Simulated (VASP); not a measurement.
# Sr (Fd-3m) in VASP: further runs

The runs below take Sr through single point, with PBE.

Program: VASP 6.6.1. These are calculated values, not measurements. Logs are shortened: lines on timing, memory, paths and dates and some standing lists are left out, and cuts for length are marked.

## (1) The cell of the first run

It takes space group Fd-3m (No. 227, cubic). Conventional cell: a = 9.554 Å, b = 9.554 Å, c = 9.554 Å, α = 90.00°, β = 90.00°, γ = 90.00°. Within 5.4 Å of Sr (site symmetry -43m) lie 4 Sr at 4.14 Å.

## (2) Single point, PBE (volume scaled by 0.98)

Contents of INCAR:

```
ALGO = Normal
EDIFF = 1E-6
ENCUT = 520
GGA = PE
ISIF = 2
ISMEAR = -1
LASPH = T
LCHARG = T
LELF = T
LREAL = F
LVHAR = T
LWAVE = F
NBANDS = 17
NELM = 60
PREC = Accurate
SIGMA = 0.08
```

Contents of KPOINTS:

```
k-points
0
Gamma
  11 11 11
```

Contents of POSCAR:

```
Sr
1.0
    0.0000000000      4.7768458055      4.7768458055
    4.7768458055      0.0000000000      4.7768458055
    4.7768458055      4.7768458055      0.0000000000
Sr
2
Direct
    0.0000000000      0.0000000000      0.0000000000
    0.2500000000      0.2500000000      0.2500000000
```

Potentials or basis: VASP PAW PBE potentials, release 64 (Sr_sv).

Run with:

```console
> cat potpaw_PBE.64/Sr_sv/POTCAR > POTCAR
> mpirun -np 1 vasp_std > vasp.out
```

OUTCAR:

```text
EDIFF = 1E-6
   ENCUT = 520
   GGA = PE
   ISIF = 2
   ISMEAR = -1
   LASPH = T
   LREAL = F
   NELM = 60
   PREC = Accurate

 ion  position               nearest neighbor table
   1  0.000  0.000  0.000-   2 4.14   2 4.14   2 4.14   2 4.14
   2  0.250  0.250  0.250-   1 4.14   1 4.14   1 4.14   1 4.14

  LATTYP: Found a face centered cubic cell.
 ALAT       =     9.5536916110

  Lattice vectors:

 A1 = (   0.0000000000,   4.7768458055,   4.7768458055)
 A2 = (   4.7768458055,   0.0000000000,   4.7768458055)
 A3 = (   4.7768458055,   4.7768458055,   0.0000000000)

Analysis of symmetry for initial positions (statically):
=====================================================================
 Subroutine PRICEL returns:
 Original cell was already a primitive cell.

 Routine SETGRP: Setting up the symmetry group for a
 face centered cubic supercell.

 Subroutine GETGRP returns: Found 48 space group operations
 (whereof 24 operations were pure point group operations)
 out of a pool of 48 trial point group operations.

The static configuration has the point symmetry T_d .
 The point group associated with its full space group is O_h .

Analysis of symmetry for dynamics (positions and initial velocities):
=====================================================================
 Subroutine PRICEL returns:
 Original cell was already a primitive cell.

 Routine SETGRP: Setting up the symmetry group for a
 face centered cubic supercell.

 Subroutine GETGRP returns: Found 48 space group operations
 (whereof 24 operations were pure point group operations)
 out of a pool of 48 trial point group operations.

The dynamic configuration has the point symmetry T_d .
 The point group associated with its full space group is O_h .

 Subroutine INISYM returns: Found 48 space group operations
 (whereof 24 operations are pure point group operations),
 and found     1 'primitive' translations

----------------------------------------------------------------------------------------

                                     Primitive cell

  volume of cell :     217.9986

  direct lattice vectors                    reciprocal lattice vectors
     0.000000000  4.776845805  4.776845805    -0.104671580  0.104671580  0.104671580
     4.776845805  0.000000000  4.776845805     0.104671580 -0.104671580  0.104671580
     4.776845805  4.776845805  0.000000000     0.104671580  0.104671580 -0.104671580

  length of vectors
     6.755480124  6.755480124  6.755480124     0.181296495  0.181296495  0.181296495

  position of ions in fractional coordinates (direct lattice)
     0.000000000  0.000000000  0.000000000
     0.250000000  0.250000000  0.250000000

  ion indices of the primitive-cell ions
   primitive index   ion index
                 1           1
                 2           2

----------------------------------------------------------------------------------------

 KPOINTS: k-points

Automatic generation of k-mesh.
 Grid dimensions read from file:
 generate k-points for:   11   11   11

 Generating k-lattice:

  Cartesian coordinates                     Fractional coordinates (reciprocal lattice)
    -0.009515598  0.009515598  0.009515598     0.090909091  0.000000000  0.000000000
     0.009515598 -0.009515598  0.009515598     0.000000000  0.090909091  0.000000000
     0.009515598  0.009515598 -0.009515598     0.000000000  0.000000000  0.090909091

  Length of vectors
     0.016481500  0.016481500  0.016481500

  Shift w.r.t. Gamma in fractional coordinates (k-lattice)
     0.000000000  0.000000000  0.000000000

 Subroutine IBZKPT returns following result:
 ===========================================

 Found     56 irreducible k-points:

 Following reciprocal coordinates:
            Coordinates               Weight
  0.000000  0.000000  0.000000      1.000000
  0.090909  0.000000  0.000000      8.000000
  0.181818  0.000000  0.000000      8.000000
  0.272727  0.000000  0.000000      8.000000
  0.363636  0.000000  0.000000      8.000000
  0.454545  0.000000  0.000000      8.000000
[... 16 lines left out ...]
 -0.272727  0.181818  0.000000     24.000000
 -0.181818  0.181818  0.000000     12.000000
 [... further k-points ...]
   k-points           NKPTS =     56   k-points in BZ     NKDIM =     56   number of bands    NBANDS=     17
   number of dos      NEDOS =    301   number of ions     NIONS =      2
   total plane-waves  NPLWV = 125000
   dimension x,y,z NGX =    50 NGY =   50 NGZ =   50
   dimension x,y,z NGXF=   100 NGYF=  100 NGZF=  100
   ions per type =               2
   NGX,Y,Z   is equivalent  to a cutoff of  12.30, 12.30, 12.30 a.u.
   NGXF,Y,Z  is equivalent  to a cutoff of  24.61, 24.61, 24.61 a.u.
 SYSTEM =  unknown system
   PREC   = accura    normal or accurate (medium, high low for compatibility)
   ISTART =      0    job   : 0-new  1-cont  2-samecut
   ICHARG =      2    charge: 1-file 2-atom 10-const
   ISPIN  =      1    spin polarized calculation?
   LNONCOLLINEAR =      F non collinear calculations
   LSORBIT =      F    spin-orbit coupling
   LASPH  =      T    aspherical Exc in radial PAW
   ENCUT  =  520.0 eV  38.22 Ry    6.18 a.u.  12.56 12.56 12.56*2*pi/ulx,y,z
   NELM   =     60;   NELMIN=  2; NELMDL= -5     # of ELM steps
   EDIFF  = 0.1E-05   stopping-criterion for ELM
   LREAL  =      F    real-space projection
   EDIFFG = 0.1E-04   stopping-criterion for IOM
   NSW    =      0    number of steps for IOM
   IBRION =     -1    ionic relax: 0-MD 1-quasi-New 2-CG
   NFREE  =      0    steps in history (QN), initial steepest desc. (CG)
   ISIF   =      2    stress and relaxation
   ISYM   =      2    0-nonsym 1-usesym 2-fastsym
   POTIM  = 0.5000    time-step for ionic-motion
   TEBEG  =    0.0;   TEEND  =   0.0 temperature during run
   PSTRESS=    0.0 pullay stress
   NELECT =      20.0000    total number of electrons
   NUPDOWN=      -1.0000    fix difference up-down
   EMIN   =  10.00;   EMAX   =-10.00  energy-range for DOS
   EFERMI =   0.00;   METHOD = LEGACY
   ISMEAR =    -1;   SIGMA  =   0.08  broadening in eV -4-tet -1-fermi 0-gaus
   EFERMI_NEDOS =   21; number of points for ismear=-14 and -15
   IALGO  =     38    algorithm
   IMIX   =      4    mixing-type and parameters
     AMIX     =   0.40;   BMIX     =  1.00
     AMIX_MAG =   1.60;   BMIX_MAG =  1.00
  volume/ion in A,a.u.               =     109.00       735.56
  Fermi-wavevector in a.u.,A,eV,Ry     =   0.738358  1.395294  7.417521  0.545172
  Thomas-Fermi vector in A             =   1.832261
   LORBIT       =      0    0 simple, 1 ext, 2 COOP (PROOUT), +10 PAW based schemes
   GGA     = PE    functional components
   LHFCALC =     F    Hartree Fock is set to
   AEXX    =    0.0000 exact exchange contribution
   IVDW    =     0    specifies the selected vdW correction
   LEPSILON=     F    determine dielectric tensor
   LRPA    =     F    only Hartree local field effects (RPA)
 non-spin polarized calculation
  energy-cutoff  :      520.00
  volume of cell :      218.00
 maximum number of plane-waves:      5961
   NGX = 25   NGY = 25   NGZ = 25

 number of electron      20.0000000 magnetization

 Free energy of the ion-electron system (eV)
  ---------------------------------------------------
  ext. energy  EPLUGINS =         0.00000000
  ---------------------------------------------------
  free energy    TOTEN  =        -1.39859326 eV

  energy without entropy =       -1.32495631  energy(sigma->0) =       -1.36177478

 E-fermi :  -0.2781     XC(G=0):  -5.3449

 val. band max:       -0.3146817583   @ k =  -0.2727   0.4545   0.1818
 cond. band min:      -0.2769111867   @ k =  -0.3636   0.2727   0.0000
 fundamental gap:      0.0377705716
 Fermi energy:        -0.2781188455

 k-point     1 :       0.0000    0.0000    0.0000
  band No.  band energies     occupation
      1     -37.9155      2.00000
      2     -37.9019      2.00000
      3     -19.8942      2.00000
      4     -19.8942      2.00000
      5     -19.8942      2.00000
      6     -19.8228      2.00000
[... 9 lines left out ...]
     16       1.1112      0.00000
     17       1.1112      0.00000

 k-point     2 :       0.0909    0.0000    0.0000
  band No.  band energies     occupation
      1     -37.9153      2.00000
      2     -37.9021      2.00000
      3     -19.8948      2.00000
      4     -19.8948      2.00000
      5     -19.8939      2.00000
      6     -19.8232      2.00000
[... 9 lines left out ...]
     16       1.1164      0.00000
     17       1.1164      0.00000

 k-point     3 :       0.1818    0.0000    0.0000
  band No.  band energies     occupation
      1     -37.9147      2.00000
      2     -37.9027      2.00000
      3     -19.8962      2.00000
      4     -19.8962      2.00000
      5     -19.8930      2.00000
      6     -19.8243      2.00000
[... 9 lines left out ...]
     16       1.1438      0.00000
     17       1.1438      0.00000

 k-point     4 :       0.2727    0.0000    0.0000
  band No.  band energies     occupation
      1     -37.9138      2.00000
      2     -37.9035      2.00000
      3     -19.8980      2.00000
      4     -19.8980      2.00000
      5     -19.8917      2.00000
      6     -19.8258      2.00000
[... 9 lines left out ...]
     16       1.2165      0.00000
     17       1.2165      0.00000
[... 343 lines left out ...]
      1     -37.9117      2.00000
      2     -37.9057      2.00000
      3     -19.9055      2.00000
      4     -19.9014      2.00000
      5     -19.8815      2.00000
      6     -19.8363      2.00000
[... 9 lines left out ...]
     16       1.3462      0.00000
     17       1.6191      0.00000

 k-point    23 :      -0.2727    0.1818    0.0000
  band No.  band energies     occupation
      1     -37.9126      2.00000
      2     -37.9048      2.00000
      3     -19.9042      2.00000
      4     -19.8998      2.00000
      5     -19.8843      2.00000
      6     -19.8333      2.00000
[... 9 lines left out ...]
     16       1.2470      0.00000
     17       1.4911      0.00000

 k-point    24 :      -0.1818    0.1818    0.0000
  band No.  band energies     occupation
      1     -37.9135      2.00000
      2     -37.9039      2.00000
      3     -19.9018      2.00000
      4     -19.8980      2.00000
      5     -19.8878      2.00000
      6     -19.8297      2.00000
[... 9 lines left out ...]
     16       1.1846      0.00000
     17       1.3141      0.00000

 [... further k-points ...]
[... 5 lines left out ...]
  --------------------------------------------------------------------------------------
  -------------------------------------------------------------------------------------
  Total        0.0799586      0.0799586      0.0799586      0.0000000      0.0000000      0.0000000
  in kB        0.5876547      0.5876547      0.5876547      0.0000000      0.0000000      0.0000000
  external PRESSURE =       0.5876547 kB  Pullay stress =       0.0000000 kB

 VOLUME and BASIS-vectors are now :
 -----------------------------------------------------------------------------
  energy-cutoff  :      520.00
  volume of cell :      218.00
      direct lattice vectors                 reciprocal lattice vectors
     0.000000000  4.776845805  4.776845805    -0.104671580  0.104671580  0.104671580
     4.776845805  0.000000000  4.776845805     0.104671580 -0.104671580  0.104671580
     4.776845805  4.776845805  0.000000000     0.104671580  0.104671580 -0.104671580

 POSITION                                       TOTAL-FORCE (eV/Angst)
 -----------------------------------------------------------------------------------
      0.00000      0.00000      0.00000         0.000000      0.000000      0.000000
      2.38842      2.38842      2.38842        -0.000000     -0.000000     -0.000000
 -----------------------------------------------------------------------------------
    total drift:                               -0.000000      0.000000      0.000000

  FREE ENERGIE OF THE ION-ELECTRON SYSTEM (eV)
  ---------------------------------------------------
  free  energy   TOTEN  =        -1.3985932573 eV

  energy  without entropy=       -1.3249563126  energy(sigma->0) =       -1.36177478
```

It took 4.6 min on 1 thread of Oxide Virtual Turin-like, shared host; peak memory 0.4 GiB.

Results:

```
Free energy            : -1.3986 eV
Pressure               : 0.1 GPa
Band gap on the k mesh : zero (band 10 reaches 0.37 eV, above the bottom of band 11 at -0.36 eV)
```

[end of part 1 of 2]
